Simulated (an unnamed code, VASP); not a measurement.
## PtSe2 in VASP and in the unnamed code

```
Pt Se
1.0
    11.17200    0.00000    0.00000
    -5.58600    9.67524    0.00000
     0.00000    0.00000   10.12400
Pt Se
18 36
Direct
  0.00000 0.00000 0.00000
  0.00000 0.00000 0.50000
  0.00000 0.33333 0.00000
  0.00000 0.33333 0.50000
  0.00000 0.66667 0.00000
  0.00000 0.66667 0.50000
  0.33333 0.00000 0.00000
  0.33333 0.00000 0.50000
  0.33333 0.33333 0.00000
  0.33333 0.33333 0.50000
  0.33333 0.66667 0.00000
  0.33333 0.66667 0.50000
  0.66667 0.00000 0.00000
  0.66667 0.00000 0.50000
  0.66667 0.33333 0.00000
  0.66667 0.33333 0.50000
  0.66667 0.66667 0.00000
  0.66667 0.66667 0.50000
  0.11111 0.22222 0.12500
  0.11111 0.22222 0.62500
  0.11111 0.55556 0.12500
  0.11111 0.55556 0.62500
  0.11111 0.88889 0.12500
  0.11111 0.88889 0.62500
  0.44444 0.22222 0.12500
  0.44444 0.22222 0.62500
  0.44444 0.55556 0.12500
  0.44444 0.55556 0.62500
  0.44444 0.88889 0.12500
  0.44444 0.88889 0.62500
  0.77778 0.22222 0.12500
  0.77778 0.22222 0.62500
  0.77778 0.55556 0.12500
  0.77778 0.55556 0.62500
  0.77778 0.88889 0.12500
  0.77778 0.88889 0.62500
  0.22222 0.11111 0.37500
  0.22222 0.11111 0.87500
  0.22222 0.44444 0.37500
  0.22222 0.44444 0.87500
  0.22222 0.77778 0.37500
  0.22222 0.77778 0.87500
  0.55556 0.11111 0.37500
  0.55556 0.11111 0.87500
  0.55556 0.44444 0.37500
  0.55556 0.44444 0.87500
  0.55556 0.77778 0.37500
  0.55556 0.77778 0.87500
  0.88889 0.11111 0.37500
  0.88889 0.11111 0.87500
  0.88889 0.44444 0.37500
  0.88889 0.44444 0.87500
  0.88889 0.77778 0.37500
  0.88889 0.77778 0.87500
```

Alike in both runs: task single point; functional PBE; k mesh 3 × 3 × 1; occupations gaussian, width 0.05 eV; no spin polarisation.

|  | VASP | unnamed code |
| --- | --- | --- |
| version | VASP 6.6.1 | unnamed code |
| potentials or method | VASP PAW PBE potentials, release 64 (Pt, Se) | scalar-relativistic, plane waves, PAW |
| plane-wave cutoff (eV) | 520 | 420 |
| valence electrons in the cell | 396 | 900 |

|  | VASP | unnamed code | unnamed code less VASP |
| --- | --- | --- | --- |
| gap on the k mesh at the Fermi level (eV) | none | none | - |
| rms of the force components (eV/Å) | 0.279 | 0.276 | -0.0032 |

Atom by atom the forces differ by 0.003 eV/Å (rms over components). A gap of «none» marks a metal or a gap that the smearing closes. The functional is the same, so the differences come from potentials, cutoffs and numerics. VASP's potentials hold 396 valence electrons a cell and the unnamed code's 900, so a difference there can come from the potentials and not from the codes. The unnamed code's warnings: structure snapped to symmetry.

The k mesh is coarse, so the values compare programs but aren't converged. Spin-orbit coupling is off throughout.

Cost of the runs:

- unnamed code: 17 s of wall time on 8 threads of an Arm Neoverse V2, started by `dft run input.yaml --threads 8 --pin off --max-ram 16384MiB --backend cpu --events-out ev --progress --plain --runs-dir out`.

Each time is that of a single run on a host shared with other jobs, which can slow it. A time includes anything else that the run computed. The unnamed code was a development build. These times show the scale of the cost.
